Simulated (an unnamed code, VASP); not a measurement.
One calculation of Se, two programs

```
CELL_PARAMETERS angstrom
4.48355 0.00000 0.00000
-2.24178 3.88287 0.00000
0.00000 0.00000 5.06706
ATOMIC_POSITIONS crystal
Se 0.22061 0.00000 0.33333
Se 0.00000 0.22061 0.66667
Se 0.77939 0.77939 0.00000
```

Alike in both runs: task relaxation of cell and atoms; functional PBE; k mesh 9 × 9 × 6; occupations gaussian, width 0.02 eV; no spin polarisation.

|  | VASP | unnamed code |
| --- | --- | --- |
| version | VASP 6.6.1 | unnamed code |
| potentials or method | VASP PAW PBE potentials, release 64 (Se) | scalar-relativistic, plane waves, PAW |
| plane-wave cutoff (eV) | 600 | 420 |
| valence electrons in the cell | 18 | 48 |

|  | VASP | unnamed code | unnamed code less VASP |
| --- | --- | --- | --- |
| gap on the k mesh at the Fermi level, each at its own relaxed structure (eV) | 1.00 | 1.04 | +0.042 |
| relaxed volume (Å³/atom) | 29.46 | 29.81 | +0.349 |
| relaxed length of the cell vector where the two differ most in proportion (Å) | 4.495 | 4.524 | +0.0291 |

VASP's potentials hold 18 valence electrons a cell and the unnamed code's 48, so a difference there can come from the potentials and not from the codes.
